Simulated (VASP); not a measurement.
Input of a VASP 6.6.1 run:

INCAR

```
ALGO     = Normal         # electronic algorithm
EDIFF    = 1E-6           # SCF threshold, eV
ENCUT    = 520            # plane-wave cutoff, eV
GGA      = PS             # functional
ISIF     = 2              # what is computed and relaxed
ISMEAR   = 0              # smearing method
LASPH    = T              # aspherical terms in the spheres
LCHARG   = T              # write CHGCAR
LELF     = T              # ELF
LREAL    = Auto         
LVHAR    = T            
LWAVE    = F              # write WAVECAR
NBANDS   = 68             # bands
NELM     = 80             # most SCF steps
PREC     = Accurate       # precision mode
SIGMA    = 0.1            # smearing width, eV
```

KPOINTS

```
k-points
0
Gamma
  2 2 2
```

Contents of POSCAR:

```
Al
1.0
    8.1000000000      0.0000000000      0.0000000000
    0.0000000000      8.1000000000      0.0000000000
    0.0000000000      0.0000000000      8.1000000000
Al
31
Direct
    0.4985395062      0.0022318519     -0.0028598765
    0.7498432099      0.0046828395      0.2451322222
    0.0011470370      0.0022081481     -0.0028685185
    0.2498430864      0.2485646914     -0.0016402469
    0.4800381481      0.5079000000     -0.0058898765
    0.7498404938      0.7486323457      0.0010358025
    0.2498445679     -0.0056098765      0.2514423457
    0.4800207407      0.2443154321      0.2576946914
    0.7498492593      0.3311840741      0.0810022222
    0.4942193827     -0.0017546914      0.5008995062
    0.7498434568      0.2512662963      0.4983953086
    0.7498454321      0.0001649383      0.7499465432
    0.0196232099      0.5078669136     -0.0059103704
    0.2498382716      0.7574538272     -0.0028419753
    0.0196388889      0.2442953086      0.2576748148
    0.2498339506      0.5026055556      0.2523981481
    0.4970769136      0.7493809877      0.2522858025
    0.0054734568     -0.0017685185      0.5008860494
    0.2498425926      0.2473458025      0.5072586420
    0.4970679012      0.5024882716      0.4991732099
    0.7498408642      0.7487560494      0.4985714815
    0.2498509877     -0.0011324691      0.7486781481
    0.4985440741      0.2473382716      0.7520192593
    0.7498488889      0.4953079012      0.7544893827
    0.0025982716      0.7493587654      0.2522716049
    0.0026193827      0.5024645679      0.4991700000
    0.2498502469      0.7498580247      0.4996585185
    0.0011492593      0.2473177778      0.7519988889
    0.2498513580      0.5016393827      0.7441913580
    0.4942154321      0.7510976543      0.7480422222
    0.0054771605      0.7510809877      0.7480345679
```

Potentials or basis: VASP PAW PBE potentials, release 64 (Al).

The run is started by

```sh
$ cat potpaw_PBE.64/Al/POTCAR > POTCAR
$ mpirun -np 1 vasp_std > vasp.out
```

Task: Predict the pressure.

Result: -1.6 GPa.

Task: Estimate the largest force.

Result: 0.404 eV/Å.

Forces in eV/Å, atoms in the order of the input:
```
Al   0.011  0.016  0.011
Al  -0.001  0.015  0.004
Al  -0.011  0.017  0.011
Al  -0.001  0.000  0.001
Al   0.028  0.005  0.028
Al  -0.001  0.016 -0.003
Al   0.000  0.008  0.004
Al   0.029  0.028  0.006
Al  -0.002 -0.286 -0.285
Al  -0.001  0.002  0.006
Al  -0.001 -0.003  0.017
Al   0.002 -0.002  0.000
Al  -0.028  0.007  0.027
Al  -0.001  0.020  0.010
Al  -0.027  0.026  0.007
Al   0.000  0.024  0.024
Al   0.000  0.015  0.005
Al   0.001  0.002  0.006
Al  -0.001  0.011  0.020
Al   0.000  0.005  0.016
Al   0.000  0.005  0.004
Al  -0.001  0.001  0.000
Al   0.010  0.012  0.016
Al  -0.001  0.005  0.015
Al   0.001  0.015  0.005
Al   0.000  0.006  0.015
Al  -0.001  0.005  0.004
Al  -0.010  0.012  0.016
Al   0.000  0.003  0.008
Al   0.000  0.006  0.003
Al   0.001  0.006  0.002
```

Caveat: the k points lie up to 0.39 Å⁻¹ apart; the PAW data sets were made with another functional, which shifts forces and pressure a little.

The PBEsol single point behind this (31 atoms in its input) took 4.6 min (wall time) on one MPI rank of Intel Xeon Platinum 8259CL (Skylake/Cascade Lake). The host was shared with other jobs.
